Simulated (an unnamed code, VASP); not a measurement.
**KCaHfSbO6: VASP beside the unnamed code**

```xyz
10
Lattice="0.0000 4.0195 4.0195 4.0195 0.0000 4.0195 4.0195 4.0195 0.0000" Properties=species:S:1:pos:R:3 pbc="T T T"
K     2.0097    2.0097    2.0097
Ca    5.9953    6.0282    6.0282
Hf    0.0013    0.0000    0.0000
Sb    4.0168    4.0194    4.0194
O     2.0528    4.0247    4.0247
O     5.9966    4.0155    4.0155
O     4.0351    3.8728    5.9915
O     4.0443    4.1674    2.0478
O     4.0443    2.0478    4.1674
O     4.0351    5.9915    3.8728
```

Alike in both runs: task single point; functional PBEsol; k mesh 6 × 6 × 6; occupations gaussian, width 0.05 eV; no spin polarisation.

|  | VASP | unnamed code |
| --- | --- | --- |
| version | VASP 6.6.1 | unnamed code |
| potentials or method | VASP PAW PBE potentials, release 64 (K_sv, Ca_sv, Hf_pv, Sb, O) | scalar-relativistic, plane waves, PAW |
| plane-wave cutoff (eV) | 520 | 420 |
| valence electrons in the cell | 70 | 96 |

The unnamed code gave:

```
gap on the k mesh at the Fermi level (eV)                     : 3.32
pressure (GPa)                                                : 0.2
traceless stress, the component that is largest in VASP (GPa) : 0.81
rms of the force components (eV/Å)                            : 0.501
```

Question: What did VASP give for the same quantities?

Answer: gap on the k mesh at the Fermi level (eV): 3.28; pressure (GPa): -0.2; traceless stress, the component that is largest in VASP (GPa): 0.67; rms of the force components (eV/Å): 0.516.

VASP's potentials were made for PBE, not for PBEsol. Atom by atom the forces differ by 0.088 eV/Å (rms over components). VASP's potentials hold 70 valence electrons a cell and the unnamed code's 96, so a difference there can come from the potentials and not from the codes.

Spin-orbit coupling is off throughout.

Time and hardware:

- unnamed code: 96 s of wall time on 2 threads of an Arm Neoverse V1, started by `dft run input.yaml --threads 2 --pin off --max-ram 5120MiB --backend cpu --events-out ev --progress --plain --runs-dir out`.

Each time is that of a single run on a shared host, so it is rough. A run may also have computed things that aren't shown. The unnamed code was a development build. These times show the scale of the cost.
